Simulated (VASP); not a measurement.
# Ta2CN4 in VASP: a series of runs

Ta2CN4 is run at these levels: PBE; tasks: single point.

Everything below comes from runs of VASP 6.6.1. Logs are shortened: lines on timing, memory, paths and dates and some standing lists are left out, and cuts for length are marked.

## (1) The cell of the first run

The typed cell holds 7 atoms: a = 6.251 Å, b = 6.251 Å, c = 3.286 Å, α = 74.77°, β = 74.76°, γ = 30.48°.

The cell was generated, and may not be a known phase.

## (2) Single point, PBE

INCAR reads:

```
SYSTEM = Ta2CN4
  PREC = Accurate
  ENCUT = 600
  EDIFF = 1E-6
  ISMEAR = 0
  SIGMA = 0.15
  LREAL = .False.
  LASPH = .True.
  NELM = 120
  ALGO = Normal
  ISIF = 2
  LWAVE = .False.
  LCHARG = .False.
  GGA = PE
  NBANDS = 32
  GGA_COMPAT = .False.
```

KPOINTS reads:

```
Automatic mesh
0
Gamma
  4 4 4
  0 0 0
```

POSCAR reads:

```
Ta2CN4
1.0
    0.0000000000      2.3239267508      5.8028321861
    2.3231838116      0.0000000000      5.8028321861
    2.3231838116      2.3239267508      0.0000000000
Ta C N
2 1 4
Direct
    0.3630974928      0.3630974928      0.6369025072
    0.6369025072      0.6369025072      0.3630974928
    0.0000000000      0.0000000000      0.0000000000
    0.0000000000      0.0000000000      0.5000000000
    0.5000000000      0.5000000000      0.0000000000
    0.1823953023      0.1823953023      0.8176046977
    0.8176046977      0.8176046977      0.1823953023
```

Potentials or basis: VASP PAW PBE potentials, release 64 (Ta_pv, C, N).

On the command line:

```bash
$ cat potpaw_PBE.64/Ta_pv/POTCAR potpaw_PBE.64/C/POTCAR potpaw_PBE.64/N/POTCAR > POTCAR
$ mpirun -np 1 vasp_std > vasp.out
```

OUTCAR:

```text
SYSTEM = Ta2CN4
   PREC = Accurate
   ENCUT = 600
   EDIFF = 1E-6
   ISMEAR = 0
   LREAL = .False.
   LASPH = .True.
   NELM = 120
   ISIF = 2
   GGA = PE

 ion  position               nearest neighbor table
   1  0.363  0.363  0.637-   6 2.10   5 2.29   5 2.29   4 2.29   4 2.29   7 2.38   7 2.38   7 2.38
                             7 2.38   3 2.81   3 2.81   3 2.82   3 2.82   2 3.18   2 3.51   2 3.51
   2  0.637  0.637  0.363-   7 2.10   5 2.29   5 2.29   4 2.29   4 2.29   6 2.38   6 2.38   6 2.38
                             6 2.38   3 2.81   3 2.81   3 2.82   3 2.82   1 3.18   1 3.51   1 3.51
   3  0.000  0.000  0.000-   4 1.64   4 1.64   5 1.64   5 1.64   1 2.81   2 2.81   1 2.81   2 2.81
                             2 2.82   1 2.82   1 2.82   2 2.82
   4  0.000  0.000  0.500-   3 1.64   3 1.64   2 2.29   2 2.29   1 2.29   1 2.29
   5  0.500  0.500  0.000-   3 1.64   3 1.64   2 2.29   2 2.29   1 2.29   1 2.29
   6  0.182  0.182  0.818-   1 2.10   2 2.38   2 2.38   2 2.38   2 2.38
   7  0.818  0.818  0.182-   2 2.10   1 2.38   1 2.38   1 2.38   1 2.38

  LATTYP: Found a face centered orthorhombic cell.
 ALAT       =     4.6463676232
 B/A-ratio  =     1.0003197936
 C/A-ratio  =     2.4977929672

  Lattice vectors:

 A1 = (   0.0000000000,   2.3239267508,   5.8028321861)
 A2 = (   2.3231838116,   0.0000000000,   5.8028321861)
 A3 = (   2.3231838116,   2.3239267508,   0.0000000000)

Analysis of symmetry for initial positions (statically):
=====================================================================
 Subroutine PRICEL returns:
 Original cell was already a primitive cell.

 Routine SETGRP: Setting up the symmetry group for a
 face centered orthorhombic supercell.

 Subroutine GETGRP returns: Found  8 space group operations
 (whereof  8 operations were pure point group operations)
 out of a pool of  8 trial point group operations.

The static configuration has the point symmetry D_2h.

Analysis of symmetry for dynamics (positions and initial velocities):
=====================================================================
 Subroutine PRICEL returns:
 Original cell was already a primitive cell.

 Routine SETGRP: Setting up the symmetry group for a
 face centered orthorhombic supercell.

 Subroutine GETGRP returns: Found  8 space group operations
 (whereof  8 operations were pure point group operations)
 out of a pool of  8 trial point group operations.

The dynamic configuration has the point symmetry D_2h.

 Subroutine INISYM returns: Found  8 space group operations
 (whereof  8 operations are pure point group operations),
 and found     1 'primitive' translations

----------------------------------------------------------------------------------------

                                     Primitive cell

  volume of cell :      62.6579

  direct lattice vectors                    reciprocal lattice vectors
     0.000000000  2.323926751  5.802832186    -0.215221885  0.215153081  0.086164822
     2.323183812  0.000000000  5.802832186     0.215221885 -0.215153081  0.086164822
     2.323183812  2.323926751  0.000000000     0.215221885  0.215153081 -0.086164822

  length of vectors
     6.250879692  6.250603523  3.286003434     0.316284183  0.316284183  0.316284183

  position of ions in fractional coordinates (direct lattice)
     0.363097493  0.363097493  0.636902507
     0.636902507  0.636902507  0.363097493
     0.000000000  0.000000000  0.000000000
     0.000000000  0.000000000  0.500000000
     0.500000000  0.500000000  0.000000000
     0.182395302  0.182395302  0.817604698
     0.817604698  0.817604698  0.182395302

  ion indices of the primitive-cell ions
   primitive index   ion index
                 1           1
                 2           2
                 3           3
                 4           4
                 5           5
                 6           6
                 7           7

----------------------------------------------------------------------------------------

 KPOINTS: Automatic mesh

Automatic generation of k-mesh.
 Grid dimensions read from file:
 generate k-points for:    4    4    4

 Generating k-lattice:

  Cartesian coordinates                     Fractional coordinates (reciprocal lattice)
    -0.053805471  0.053788270  0.021541205     0.250000000  0.000000000  0.000000000
     0.053805471 -0.053788270  0.021541205     0.000000000  0.250000000  0.000000000
     0.053805471  0.053788270 -0.021541205     0.000000000  0.000000000  0.250000000

  Length of vectors
     0.079071046  0.079071046  0.079071046

  Shift w.r.t. Gamma in fractional coordinates (k-lattice)
     0.000000000  0.000000000  0.000000000

 Subroutine IBZKPT returns following result:
 ===========================================

 Found     18 irreducible k-points:

 Following reciprocal coordinates:
            Coordinates               Weight
  0.000000  0.000000  0.000000      1.000000
  0.250000  0.000000  0.000000      8.000000
  0.500000  0.000000  0.000000      4.000000
  0.250000  0.250000  0.000000      2.000000
  0.500000  0.250000  0.000000      8.000000
 -0.250000  0.250000  0.000000      4.000000
[... 10 lines left out ...]
 -0.250000  0.250000  0.500000      2.000000
  0.000000  0.500000  0.500000      1.000000
   k-points           NKPTS =     18   k-points in BZ     NKDIM =     18   number of bands    NBANDS=     32
   number of dos      NEDOS =    301   number of ions     NIONS =      7
   total plane-waves  NPLWV =  70000
   dimension x,y,z NGX =    50 NGY =   50 NGZ =   28
   dimension x,y,z NGXF=   100 NGYF=  100 NGZF=   56
   ions per type =               2   1   4
   NGX,Y,Z   is equivalent  to a cutoff of  13.30, 13.30, 14.17 a.u.
   NGXF,Y,Z  is equivalent  to a cutoff of  26.60, 26.60, 28.33 a.u.
 SYSTEM =  Ta2CN4
   PREC   = accura    normal or accurate (medium, high low for compatibility)
   ISTART =      0    job   : 0-new  1-cont  2-samecut
   ICHARG =      2    charge: 1-file 2-atom 10-const
   ISPIN  =      1    spin polarized calculation?
   LNONCOLLINEAR =      F non collinear calculations
   LSORBIT =      F    spin-orbit coupling
   LASPH  =      T    aspherical Exc in radial PAW
   ENCUT  =  600.0 eV  44.10 Ry    6.64 a.u.  12.48 12.48  6.56*2*pi/ulx,y,z
   NELM   =    120;   NELMIN=  2; NELMDL= -5     # of ELM steps
   EDIFF  = 0.1E-05   stopping-criterion for ELM
   LREAL  =      F    real-space projection
[... 7 lines left out ...]
   TEBEG  =    0.0;   TEEND  =   0.0 temperature during run
   PSTRESS=    0.0 pullay stress
   NELECT =      46.0000    total number of electrons
   NUPDOWN=      -1.0000    fix difference up-down
   EMIN   =  10.00;   EMAX   =-10.00  energy-range for DOS
   EFERMI =   0.00;   METHOD = LEGACY
   ISMEAR =     0;   SIGMA  =   0.15  broadening in eV -4-tet -1-fermi 0-gaus
   EFERMI_NEDOS =   21; number of points for ismear=-14 and -15
   IALGO  =     38    algorithm
   IMIX   =      4    mixing-type and parameters
     AMIX     =   0.40;   BMIX     =  1.00
     AMIX_MAG =   1.60;   BMIX_MAG =  1.00
  volume/ion in A,a.u.               =       8.95        60.41
  Fermi-wavevector in a.u.,A,eV,Ry     =   1.476847  2.790836 29.675346  2.181076
  Thomas-Fermi vector in A             =   2.591323
   LORBIT       =      0    0 simple, 1 ext, 2 COOP (PROOUT), +10 PAW based schemes
   GGA     = PE    functional components
   LHFCALC =     F    Hartree Fock is set to
   AEXX    =    0.0000 exact exchange contribution
   IVDW    =     0    specifies the selected vdW correction
   LEPSILON=     F    determine dielectric tensor
   LRPA    =     F    only Hartree local field effects (RPA)
 non-spin polarized calculation
 Gauss-broadening in eV      SIGMA  =   0.15
  energy-cutoff  :      600.00
  volume of cell :       62.66
 maximum number of plane-waves:      2147
 NGX is ok and might be reduce to    50
   NGX = 25   NGY = 25   NGZ = 13

 number of electron      45.9999999 magnetization

 Free energy of the ion-electron system (eV)
  ---------------------------------------------------
  ext. energy  EPLUGINS =         0.00000000
  ---------------------------------------------------
  free energy    TOTEN  =       -62.38701092 eV

  energy without entropy =      -62.36116749  energy(sigma->0) =      -62.37408920

 E-fermi :   9.1773     XC(G=0): -13.2283

 val. band max:        9.1729519100   @ k =   0.2500   0.0000   0.0000
 cond. band min:       9.2031424017   @ k =   0.2500   0.0000   0.0000
 fundamental gap:      0.0301904917
 Fermi energy:         9.1773359964

 k-point     1 :       0.0000    0.0000    0.0000
  band No.  band energies     occupation
      1     -27.8206      2.00000
      2     -27.5235      2.00000
      3     -27.5234      2.00000
      4     -27.5104      2.00000
      5     -27.5103      2.00000
      6     -27.4872      2.00000
[... 24 lines left out ...]
     31      10.8275      0.00000
     32      12.1237      0.00000

 k-point     2 :       0.2500    0.0000    0.0000
  band No.  band energies     occupation
      1     -27.7772      2.00000
      2     -27.6608      2.00000
      3     -27.6248      2.00000
      4     -27.5138      2.00000
      5     -27.4956      2.00000
      6     -27.4921      2.00000
[... 24 lines left out ...]
     31      12.1294      0.00000
     32      13.1684      0.00000
[... 523 lines left out ...]
     31      12.9371      0.00000
     32      13.0892      0.00000

 k-point    18 :       0.0000    0.5000    0.5000
  band No.  band energies     occupation
      1     -27.7641      2.00000
      2     -27.7308      2.00000
      3     -27.7098      2.00000
      4     -27.6755      2.00000
      5     -27.6737      2.00000
      6     -27.5047      2.00000
[... 24 lines left out ...]
     31      12.9309      0.00000
     32      12.9989      0.00000

------------------------ aborting loop because EDIFF is reached ----------------------------------------

  FORCE on cell =-STRESS in cart. coord.  units (eV):
  Direction    XX          YY          ZZ          XY          YZ          ZX
  --------------------------------------------------------------------------------------
  -------------------------------------------------------------------------------------
  Total       -0.0865901     -0.1379982     -0.0004684     -0.0000000      0.0000000      0.0000000
  in kB       -2.2141280     -3.5286452     -0.0119765     -0.0000000      0.0000000      0.0000000
  external PRESSURE =      -1.9182499 kB  Pullay stress =       0.0000000 kB

 VOLUME and BASIS-vectors are now :
 -----------------------------------------------------------------------------
  energy-cutoff  :      600.00
  volume of cell :       62.66
      direct lattice vectors                 reciprocal lattice vectors
     0.000000000  2.323926751  5.802832186    -0.215221885  0.215153081  0.086164822
     2.323183812  0.000000000  5.802832186     0.215221885 -0.215153081  0.086164822
     2.323183812  2.323926751  0.000000000     0.215221885  0.215153081 -0.086164822

 POSITION                                       TOTAL-FORCE (eV/Angst)
 -----------------------------------------------------------------------------------
      2.32318      2.32393      4.21399        -0.000000      0.000000      0.007371
      2.32318      2.32393      7.39168        -0.000000      0.000000     -0.007371
      0.00000      0.00000      0.00000        -0.000000      0.000000     -0.000000
      1.16159      1.16196      0.00000        -0.000000     -0.000000      0.000000
      1.16159      1.16196      5.80283         0.000000     -0.000000      0.000000
      2.32318      2.32393      2.11682        -0.000000      0.000000     -0.035468
      2.32318      2.32393      9.48885        -0.000000      0.000000      0.035468
 -----------------------------------------------------------------------------------
    total drift:                                0.000000      0.000000      0.000000

  FREE ENERGIE OF THE ION-ELECTRON SYSTEM (eV)
  ---------------------------------------------------
  free  energy   TOTEN  =       -62.3870109150 eV

  energy  without entropy=      -62.3611674899  energy(sigma->0) =      -62.37408920
```

It took 1.7 min on 1 thread of Intel Xeon 8481C, shared host; peak memory 0.27 GiB.

What came out:

```
Free energy            : -62.3870 eV
Pressure               : -0.2 GPa
Largest force          : 0.035 eV/Å
Band gap on the k mesh : zero (bands 23 and 24 overlap by 3.03 eV)
```

Forces on the atoms (eV/Å):
```
Ta   0.000  0.000  0.007
Ta   0.000  0.000 -0.007
C    0.000  0.000  0.000
N    0.000  0.000  0.000
N    0.000  0.000  0.000
N    0.000  0.000 -0.035
N    0.000  0.000  0.035
```

Caveat: the k points lie up to 0.50 Å⁻¹ apart, too coarse for converged energies and pressures of a metal; spin-orbit coupling is left out, which moves the levels of the heavy elements.

## (3) Single point, PBE

This run uses another cell than the first one, of 8.88 Å³/atom.

INCAR reads:

```
SYSTEM = Ta2CN4
PREC = Accurate
ENCUT = 600
EDIFF = 1E-6
ISMEAR = 0
SIGMA = 0.15
LREAL = .False.
LASPH = .True.
NELM = 120
ALGO = Normal
ISIF = 2
LWAVE = .False.
LCHARG = .False.
GGA = PE
NBANDS = 32
GGA_COMPAT = .False.
```

KPOINTS reads:

```
Automatic mesh
0
Gamma
  5 5 5
  0 0 0
```

POSCAR reads:

```
Ta2CN4
1.0
   -1.6023021470      1.6035130066      6.0501471925
    1.6023021470     -1.6035130066      6.0501471925
    1.6023021470      1.6035130066     -6.0501471925
Ta C N
2 1 4
Direct
    0.6378832566      0.6378832566      0.0000000000
    0.3621167434      0.3621167434      0.0000000000
    0.0000000000      0.0000000000      0.0000000000
    0.8128843343      0.8128843343      0.0000000000
    0.1871156657      0.1871156657      0.0000000000
    0.5000000000      0.0000000000      0.5000000000
    0.0000000000      0.5000000000      0.5000000000
```

Potentials or basis: VASP PAW PBE potentials, release 64 (Ta_pv, C, N).

On the command line:

```bash
$ cat potpaw_PBE.64/Ta_pv/POTCAR potpaw_PBE.64/C/POTCAR potpaw_PBE.64/N/POTCAR > POTCAR
$ mpirun -np 1 vasp_std > vasp.out
```

OUTCAR:

```text
SYSTEM = Ta2CN4
   PREC = Accurate
   ENCUT = 600
   EDIFF = 1E-6
   ISMEAR = 0
   LREAL = .False.
   LASPH = .True.
   NELM = 120
   ISIF = 2
   GGA = PE

 ion  position               nearest neighbor table
   1  0.638  0.638  0.000-   4 2.12   6 2.31   6 2.31   7 2.31   7 2.31   5 2.34   5 2.34   5 2.34
                             5 2.34   3 2.81   3 2.81   3 2.81   3 2.81   2 3.34   2 3.54   2 3.54
   2  0.362  0.362  0.000-   5 2.12   6 2.31   6 2.31   7 2.31   7 2.31   4 2.34   4 2.34   4 2.34
                             4 2.34   3 2.81   3 2.81   3 2.81   3 2.81   1 3.34   1 3.54   1 3.54
   3  0.000  0.000  0.000-   7 1.60   7 1.60   6 1.60   6 1.60   1 2.81   1 2.81   1 2.81   2 2.81
                             1 2.81   2 2.81   2 2.81   2 2.81
   4  0.813  0.813  0.000-   1 2.12   2 2.34   2 2.34   2 2.34   2 2.34
   5  0.187  0.187  0.000-   2 2.12   1 2.34   1 2.34   1 2.34   1 2.34
   6  0.500  0.000  0.500-   3 1.60   3 1.60   1 2.31   1 2.31   2 2.31   2 2.31
   7  0.000  0.500  0.500-   3 1.60   3 1.60   1 2.31   1 2.31   2 2.31   2 2.31

  LATTYP: Found a body centered orthorhombic cell.
 ALAT       =     3.2046042940
 B/A-ratio  =     1.0007556999
 C/A-ratio  =     3.7759090592

  Lattice vectors:

[... 197 lines left out ...]
  band No.  band energies     occupation
      1     -27.7041      2.00000
      2     -27.4300      2.00000
      3     -27.3921      2.00000
      4     -27.3909      2.00000
      5     -27.3758      2.00000
      6     -27.3746      2.00000
[... 829 lines left out ...]
     31      10.9165      0.00000
     32      12.4253      0.00000

 [... further k-points ...]

------------------------ aborting loop because EDIFF is reached ----------------------------------------

  FORCE on cell =-STRESS in cart. coord.  units (eV):
  Direction    XX          YY          ZZ          XY          YZ          ZX
  --------------------------------------------------------------------------------------
  -------------------------------------------------------------------------------------
  Total        0.1554941      0.1174714     -0.0739396     -0.0000000      0.0000000      0.0000000
  in kB        4.0066529      3.0269123     -1.9052200     -0.0000000      0.0000000      0.0000000
  external PRESSURE =       1.7094484 kB  Pullay stress =       0.0000000 kB

 VOLUME and BASIS-vectors are now :
 -----------------------------------------------------------------------------
  energy-cutoff  :      600.00
  volume of cell :       62.18
      direct lattice vectors                 reciprocal lattice vectors
    -1.602302147  1.603513007  6.050147192     0.000000000  0.311815369  0.082642617
     1.602302147 -1.603513007  6.050147192     0.312051008  0.000000000  0.082642617
     1.602302147  1.603513007 -6.050147192     0.312051008  0.311815369  0.000000000

 POSITION                                       TOTAL-FORCE (eV/Angst)
 -----------------------------------------------------------------------------------
      0.00000      0.00000      7.71858        -0.000000      0.000000     -0.038889
      0.00000      0.00000      4.38172         0.000000      0.000000      0.038889
      0.00000      0.00000      0.00000         0.000000     -0.000000      0.000000
      0.00000      0.00000      9.83614         0.000000     -0.000000     -0.024722
      0.00000      0.00000      2.26415        -0.000000     -0.000000      0.024722
      0.00000      1.60351      0.00000         0.000000     -0.000000      0.000000
      1.60230      0.00000      0.00000         0.000000     -0.000000      0.000000
 -----------------------------------------------------------------------------------
    total drift:                                0.000000      0.000000     -0.000000

  FREE ENERGIE OF THE ION-ELECTRON SYSTEM (eV)
  ---------------------------------------------------
  free  energy   TOTEN  =       -62.3524215380 eV

  energy  without entropy=      -62.3262723687  energy(sigma->0) =      -62.33934695
```

OSZICAR:

```text
N       E                     dE             d eps       ncg     rms          rms(c)
DAV:   1     0.405322020382E+03    0.40532E+03   -0.27459E+04  1728   0.168E+03
DAV:   2    -0.430921709957E+02   -0.44841E+03   -0.42145E+03  2032   0.458E+02
DAV:   3    -0.741937251909E+02   -0.31102E+02   -0.30462E+02  2200   0.117E+02
DAV:   4    -0.746861241971E+02   -0.49240E+00   -0.48904E+00  2184   0.142E+01
DAV:   5    -0.746941984077E+02   -0.80742E-02   -0.80698E-02  2144   0.158E+00    0.328E+01
DAV:   6    -0.630208197370E+02    0.11673E+02   -0.59314E+01  2296   0.418E+01    0.119E+01
DAV:   7    -0.624841893127E+02    0.53663E+00   -0.56534E+00  2144   0.130E+01    0.924E+00
DAV:   8    -0.623819908707E+02    0.10220E+00   -0.57379E-01  2320   0.555E+00    0.154E+00
DAV:   9    -0.623550016587E+02    0.26989E-01   -0.76517E-02  2240   0.196E+00    0.621E-01
DAV:  10    -0.623526325524E+02    0.23691E-02   -0.13195E-02  2184   0.777E-01    0.249E-01
DAV:  11    -0.623523915619E+02    0.24099E-03   -0.22387E-03  2080   0.317E-01    0.143E-01
DAV:  12    -0.623524240263E+02   -0.32464E-04   -0.26850E-04  2248   0.121E-01    0.257E-02
DAV:  13    -0.623524241857E+02   -0.15945E-06   -0.41122E-05  2320   0.476E-02    0.143E-02
DAV:  14    -0.623524216576E+02    0.25282E-05   -0.77469E-06  2256   0.168E-02    0.394E-03
DAV:  15    -0.623524215380E+02    0.11953E-06   -0.94774E-07  1304   0.628E-03
   1 F= -.62352422E+02 E0= -.62339347E+02  d E =-.261492E-01
```

stdout:

```text
POSCAR found type information on POSCAR TaC N
 POSCAR found :  3 types and       7 ions
 scaLAPACK will be used
 LDA part: xc-table for (Slater+PW92), standard interpolation
 POSCAR, INCAR and KPOINTS ok, starting setup
 FFT: planning ... GRIDC
 FFT: planning ... GRID_SOFT
 FFT: planning ... GRID
 WAVECAR not read
 entering main loop
```

Wall time 4.8 min (1 thread of Intel Xeon (Emerald Rapids), shared host); peak memory 0.41 GiB.

Results:

```
Free energy            : -62.3524 eV
Pressure               : 0.2 GPa
Largest force          : 0.039 eV/Å
Band gap on the k mesh : zero (bands 23 and 24 overlap by 2.54 eV)
```

Forces in eV/Å, atoms in the order of the input:
```
Ta   0.000  0.000 -0.039
Ta   0.000  0.000  0.039
C    0.000  0.000  0.000
N    0.000  0.000 -0.025
N    0.000  0.000  0.025
N    0.000  0.000  0.000
N    0.000  0.000  0.000
```

Caveat: the k points lie up to 0.41 Å⁻¹ apart, too coarse for converged energies and pressures of a metal; spin-orbit coupling is left out, which moves the levels of the heavy elements.

The gap in the log of VASP goes by the Fermi energy; the results here count the filled bands.